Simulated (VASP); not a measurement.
# GaAs (Imm2) in VASP: relaxation of the atoms with LDA

Aim: the relaxation of the atoms of GaAs with LDA.

Program: VASP 6.6.1. These are calculated values, not measurements. Logs are shortened: lines on timing, memory, paths and dates and some standing lists are left out, and cuts for length are marked.

### Step 1. The cell of the first run

It takes space group Imm2 (No. 44, orthorhombic). The conventional cell has a = 3.922 Å, b = 3.964 Å, c = 5.627 Å, α = 90.00°, β = 90.00°, γ = 90.00°. Ga (site symmetry mm2) has 4 As at 2.42 to 2.43 Å within 3.2 Å. Within 3.2 Å of As (site symmetry mm2) lie 4 Ga at 2.42 to 2.43 Å.

### Step 2. Relaxation of the atoms, LDA (strained cell)

INCAR

```
SYSTEM = GaAs
PREC = Accurate
ENCUT = 450
EDIFF = 1E-7
ISMEAR = 0
SIGMA = 0.01
LREAL = .False.
LASPH = .True.
NELM = 120
ALGO = Normal
ISIF = 2
LWAVE = .False.
LCHARG = .False.
GGA = CA
IBRION = 2
NSW = 60
EDIFFG = -0.002
GGA_COMPAT = .False.
NELMIN = 4
```

KPOINTS

```
Automatic mesh
0
Gamma
  10 10 10
  0 0 0
```

POSCAR

```
GaAs
1.0
   -0.0147512849      2.7880239894      2.8136770339
    2.7880239894     -0.0147512849      2.8136770339
    2.7732727044      2.7732727044      0.0000000000
Ga As
1 1
Direct
   -0.0007912999     -0.0007912999      0.0007912999
    0.2507912999      0.2507912999      0.2492087001
```

Potentials or basis: VASP PAW LDA potentials, release 64 (Ga_d, As).

Launch:

```bash
$ cat potpaw_LDA.64/Ga_d/POTCAR potpaw_LDA.64/As/POTCAR > POTCAR
$ mpirun -np 1 vasp_std > vasp.out
```

OUTCAR:

```text
SYSTEM = GaAs
   PREC = Accurate
   ENCUT = 450
   EDIFF = 1E-7
   ISMEAR = 0
   LREAL = .False.
   LASPH = .True.
   NELM = 120
   ISIF = 2
   GGA = CA
   IBRION = 2
   NSW = 60
   EDIFFG = -0.002
   NELMIN = 4

 ion  position               nearest neighbor table
   1  0.999  0.999  0.001-   2 2.42   2 2.42   2 2.43   2 2.43
   2  0.251  0.251  0.249-   1 2.42   1 2.42   1 2.43   1 2.43

  LATTYP: Found a body centered orthorhombic cell.
 ALAT       =     3.9219998707
 B/A-ratio  =     1.0106381784
 C/A-ratio  =     1.4348175047

  Lattice vectors:

 A1 = (   0.0147512849,  -2.7880239894,  -2.8136770339)
 A2 = (  -0.0147512850,   2.7880239893,  -2.8136770339)
 A3 = (   2.7880239894,  -0.0147512849,   2.8136770339)

Analysis of symmetry for initial positions (statically):
=====================================================================
 Subroutine PRICEL returns:
 Original cell was already a primitive cell.

 Routine SETGRP: Setting up the symmetry group for a
 body centered orthorhombic supercell.

 Subroutine GETGRP returns: Found  4 space group operations
 (whereof  4 operations were pure point group operations)
 out of a pool of  8 trial point group operations.

The static configuration has the point symmetry C_2v.

Analysis of symmetry for dynamics (positions and initial velocities):
=====================================================================
 Subroutine PRICEL returns:
 Original cell was already a primitive cell.

 Routine SETGRP: Setting up the symmetry group for a
 body centered orthorhombic supercell.

 Subroutine GETGRP returns: Found  4 space group operations
 (whereof  4 operations were pure point group operations)
 out of a pool of  8 trial point group operations.

The dynamic configuration has the point symmetry C_2v.

 Subroutine INISYM returns: Found  4 space group operations
 (whereof  4 operations are pure point group operations),
 and found     1 'primitive' translations

----------------------------------------------------------------------------------------

                                     Primitive cell

  volume of cell :      43.7406

  direct lattice vectors                    reciprocal lattice vectors
    -0.014751285  2.788023989  2.813677034    -0.178394609  0.178394609  0.177703409
     2.788023989 -0.014751285  2.813677034     0.178394609 -0.178394609  0.177703409
     2.773272704  2.773272704  0.000000000     0.180292403  0.180292403 -0.177703409

  length of vectors
     3.961069782  3.961069782  3.921999871     0.308589978  0.308589978  0.310788035

  position of ions in fractional coordinates (direct lattice)
     0.999208700  0.999208700  0.000791300
     0.250791300  0.250791300  0.249208700

  ion indices of the primitive-cell ions
   primitive index   ion index
                 1           1
                 2           2

----------------------------------------------------------------------------------------

 KPOINTS: Automatic mesh

Automatic generation of k-mesh.
 Grid dimensions read from file:
 generate k-points for:   10   10   10

 Generating k-lattice:

  Cartesian coordinates                     Fractional coordinates (reciprocal lattice)
    -0.017839461  0.017839461  0.017770341     0.100000000  0.000000000  0.000000000
     0.017839461 -0.017839461  0.017770341     0.000000000  0.100000000  0.000000000
     0.018029240  0.018029240 -0.017770341     0.000000000  0.000000000  0.100000000

  Length of vectors
     0.030858998  0.030858998  0.031078803
[... 62 lines left out ...]
   POTIM  = 0.5000    time-step for ionic-motion
   TEBEG  =    0.0;   TEEND  =   0.0 temperature during run
   PSTRESS=    0.0 pullay stress
   NELECT =      18.0000    total number of electrons
   NUPDOWN=      -1.0000    fix difference up-down
   EMIN   =  10.00;   EMAX   =-10.00  energy-range for DOS
   EFERMI =   0.00;   METHOD = LEGACY
   ISMEAR =     0;   SIGMA  =   0.01  broadening in eV -4-tet -1-fermi 0-gaus
   EFERMI_NEDOS =   21; number of points for ismear=-14 and -15
   IALGO  =     38    algorithm
   IMIX   =      4    mixing-type and parameters
     AMIX     =   0.40;   BMIX     =  1.00
     AMIX_MAG =   1.60;   BMIX_MAG =  1.00
  volume/ion in A,a.u.               =      21.87       147.59
  Fermi-wavevector in a.u.,A,eV,Ry     =   1.217692  2.301103 20.174348  1.482773
  Thomas-Fermi vector in A             =   2.353003
   LORBIT       =      0    0 simple, 1 ext, 2 COOP (PROOUT), +10 PAW based schemes
   GGA     = CA    functional components
   LHFCALC =     F    Hartree Fock is set to
   AEXX    =    0.0000 exact exchange contribution
   IVDW    =     0    specifies the selected vdW correction
   LEPSILON=     F    determine dielectric tensor
   LRPA    =     F    only Hartree local field effects (RPA)
 conjugate gradient relaxation of ions
 non-spin polarized calculation
 Gauss-broadening in eV      SIGMA  =   0.01
  energy-cutoff  :      450.00
  volume of cell :       43.74
 maximum number of plane-waves:       962
   NGX = 13   NGY = 13   NGZ = 13

--------------------------------------- Ionic step        1  -------------------------------------------

 number of electron      17.9999989 magnetization

 Free energy of the ion-electron system (eV)
  ---------------------------------------------------
  ext. energy  EPLUGINS =         0.00000000
  ---------------------------------------------------
  free energy    TOTEN  =        -9.63839241 eV

  energy without entropy =       -9.63839241  energy(sigma->0) =       -9.63839241

------------------------ aborting loop because EDIFF is reached ----------------------------------------

  FORCE on cell =-STRESS in cart. coord.  units (eV):
  Direction    XX          YY          ZZ          XY          YZ          ZX
  --------------------------------------------------------------------------------------
  -------------------------------------------------------------------------------------
  Total        0.2334873      0.2334873      0.0693602      0.1696205      0.0000000      0.0000000
  in kB        8.5524142      8.5524142      2.5405979      6.2130354      0.0000000      0.0000000
  external PRESSURE =       6.5484755 kB  Pullay stress =       0.0000000 kB

 VOLUME and BASIS-vectors are now :
 -----------------------------------------------------------------------------
  energy-cutoff  :      450.00
  volume of cell :       43.74
      direct lattice vectors                 reciprocal lattice vectors
    -0.014751285  2.788023989  2.813677034    -0.178394609  0.178394609  0.177703409
     2.788023989 -0.014751285  2.813677034     0.178394609 -0.178394609  0.177703409
     2.773272704  2.773272704  0.000000000     0.180292403  0.180292403 -0.177703409

 POSITION                                       TOTAL-FORCE (eV/Angst)
 -----------------------------------------------------------------------------------
      2.77327      2.77327      5.62290         0.000000      0.000000      0.003490
      1.38664      1.38664      1.41129        -0.000000     -0.000000     -0.003490
 -----------------------------------------------------------------------------------
    total drift:                                0.000001      0.000001      0.000398

  FREE ENERGIE OF THE ION-ELECTRON SYSTEM (eV)
  ---------------------------------------------------
  free  energy   TOTEN  =        -9.6383924118 eV

  energy  without entropy=       -9.6383924118  energy(sigma->0) =       -9.63839241

--------------------------------------- Ionic step        2  -------------------------------------------

 number of electron      17.9999989 magnetization

 Free energy of the ion-electron system (eV)
  ---------------------------------------------------
  ext. energy  EPLUGINS =         0.00000000
  ---------------------------------------------------
  free energy    TOTEN  =        -9.63839306 eV

  energy without entropy =       -9.63839306  energy(sigma->0) =       -9.63839306

 E-fermi :   4.2456     XC(G=0): -10.0559

 val. band max:        4.1785535726   @ k =   0.0000   0.0000   0.0000
 cond. band min:       4.6891759653   @ k =   0.0000   0.0000   0.0000
 fundamental gap:      0.5106223927
 Fermi energy:         4.2456132523

 k-point     1 :       0.0000    0.0000    0.0000
  band No.  band energies     occupation
      1     -10.8771      2.00000
      2     -10.8749      2.00000
      3     -10.8748      2.00000
      4     -10.7899      2.00000
      5     -10.7889      2.00000
      6      -8.8861      2.00000
      7       4.0766      2.00000
      8       4.0885      2.00000
      9       4.1786      2.00000
     10       4.6892      0.00000
     11       7.7306      0.00000
     12       7.8171      0.00000
     13       7.8477      0.00000
[... 354 lines left out ...]
  band No.  band energies     occupation
      1     -10.9755      2.00000
      2     -10.8349      2.00000
      3     -10.8343      2.00000
      4     -10.8082      2.00000
      5     -10.7798      2.00000
      6      -7.0816      2.00000
      7      -1.7295      2.00000
      8       1.3727      2.00000
      9       1.8570      2.00000
     10       5.9177      0.00000
     11       6.8710      0.00000
     12      11.4545      0.00000
     13      12.1388      0.00000

 [... further k-points ...]

------------------------ aborting loop because EDIFF is reached ----------------------------------------

  FORCE on cell =-STRESS in cart. coord.  units (eV):
  Direction    XX          YY          ZZ          XY          YZ          ZX
  --------------------------------------------------------------------------------------
  -------------------------------------------------------------------------------------
  Total        0.2325014      0.2325014      0.0684199      0.1722447      0.0000000      0.0000000
  in kB        8.5163034      8.5163034      2.5061550      6.3091587      0.0000000      0.0000000
  external PRESSURE =       6.5129206 kB  Pullay stress =       0.0000000 kB

 VOLUME and BASIS-vectors are now :
 -----------------------------------------------------------------------------
  energy-cutoff  :      450.00
  volume of cell :       43.74
      direct lattice vectors                 reciprocal lattice vectors
    -0.014751285  2.788023989  2.813677034    -0.178394609  0.178394609  0.177703409
     2.788023989 -0.014751285  2.813677034     0.178394609 -0.178394609  0.177703409
     2.773272704  2.773272704  0.000000000     0.180292403  0.180292403 -0.177703409

 POSITION                                       TOTAL-FORCE (eV/Angst)
 -----------------------------------------------------------------------------------
      2.77327      2.77327      5.62307         0.000000      0.000000      0.000019
      1.38664      1.38664      1.41112        -0.000000     -0.000000     -0.000019
 -----------------------------------------------------------------------------------
    total drift:                                0.000001      0.000001      0.000155

  FREE ENERGIE OF THE ION-ELECTRON SYSTEM (eV)
  ---------------------------------------------------
  free  energy   TOTEN  =        -9.6383930610 eV

  energy  without entropy=       -9.6383930610  energy(sigma->0) =       -9.63839306

 reached required accuracy - stopping structural energy minimisation
```

Wall time 2.5 min (1 thread of AMD EPYC 7R13, shared host); peak memory 0.18 GiB.

Results:

| Item | Value |
| --- | --- |
| Free energy | -9.6384 eV |
| Energy gained by relaxing | 0.0 meV/atom |
| Ionic steps | 2 |
| Pressure after relaxing | 0.7 GPa |
| Band gap on the k mesh | 0.51 eV |

Stress tensor (GPa, compression positive):
```
0.85 0.63 0.00
0.63 0.85 0.00
0.00 0.00 0.25
```

Final structure:
```
Ga As
1.0
    -0.01475    2.78802    2.81368
     2.78802   -0.01475    2.81368
     2.77327    2.77327    0.00000
Ga As
1 1
Direct
  0.99924 0.99924 0.00076
  0.25076 0.25076 0.24924
```

Caveat: the cell differs from its parent crystal (strained cell); semilocal functionals underestimate gaps, and a narrow one can read as zero.
